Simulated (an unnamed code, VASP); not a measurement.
**Two plane-wave programs on Os**

The input INCAR:

```
PREC     = Accurate       # precision mode
ENCUT    = 520            # plane-wave cutoff, eV
EDIFF    = 1E-6           # SCF threshold, eV
ISMEAR   = -1             # smearing method
SIGMA    = 1.0            # smearing width, eV
LREAL    = False          # projectors in reciprocal space
LASPH    = True           # aspherical terms in the spheres
NELM     = 100            # most SCF steps
ALGO     = Normal         # electronic algorithm
ISIF     = 2              # what is computed and relaxed
LWAVE    = False          # write WAVECAR
LCHARG   = False          # write CHGCAR
GGA      = CA             # functional
NBANDS   = 15             # bands
```

The input KPOINTS:

```
Automatic mesh
0
Gamma
  13 13 8
```

Contents of POSCAR:

```
Os
1.0
    2.7175247593      0.0000000000      0.0000000000
   -1.3587623796      2.3534454770      0.0000000000
    0.0000000000      0.0000000000      4.2844606214
Os
2
Direct
    0.3333333333      0.6666666667      0.2500000000
    0.6666666667      0.3333333333      0.7500000000
```

Input for the unnamed code:

```yaml
crystal:
  lattice:
    - [2.7175247593, 0.0, 0.0]
    - [-1.3587623796, 2.353445477, 0.0]
    - [0.0, 0.0, 4.2844606214]
  atoms:
    - { symbol: Os, position: [0.3333333333, 0.6666666667, 0.25] }
    - { symbol: Os, position: [0.6666666667, 0.3333333333, 0.75] }
hamiltonian:
  xc: lda
  pseudopotentials:
    kind: paw
    paw:
      Os: "pseudopotentials/Os.paw"
basis:
  ecutwfc: 420
  fft_grid_basis: typed
kpoints:
  mp_grid: { grid: [13, 13, 8], shift: [0, 0, 0] }
magnetization:
  spin_polarized: false
scf:
  occupations: { method: fermi_dirac, width: 1.0 }
  lower_state_search: "off"
output:
  stress: true
```

Alike in both runs: task single point; functional LDA; k mesh 13 × 13 × 8; occupations fermi-dirac, width 1 eV; no spin polarisation.

```csv
,VASP,unnamed code
version,VASP 6.6.1,unnamed code
potentials or method,"VASP PAW LDA potentials, release 64 (Os), cutoff 520 eV","plane waves (420 eV) with PAW, scalar-relativistic"
valence electrons in the cell,16,32
```

|  | VASP | unnamed code | unnamed code less VASP |
| --- | --- | --- | --- |
| pressure (GPa) | 26.0 | 24.2 | -1.81 |
| traceless stress, the component that is largest in VASP (GPa) | 5.70 | 5.78 | +0.081 |

LDA's correlation is that of Perdew and Zunger in VASP and of Perdew and Wang (1992) in the unnamed code. VASP's potentials hold 16 valence electrons a cell and the unnamed code's 32, so a difference there can come from the potentials and not from the codes.

Spin-orbit coupling is off throughout.

Cost of the runs:

|  | unnamed code | VASP |
| --- | --- | --- |
| wall time | 1.4 s | not given |
| run on | 2 threads | 1 core |
| processor | Arm Neoverse V2 | Intel Xeon Platinum 8259CL (Skylake/Cascade Lake) |
| launch command | `dft run input.yaml --threads 2 --pin off --max-ram 5120MiB --backend cpu --events-out ev --progress --plain --runs-dir out` | `mpirun -np 1 vasp_std > vasp.out` |

Each time is that of a single run on a shared host, so it is rough. A run may also have computed things that aren't shown. The unnamed code was a development build.
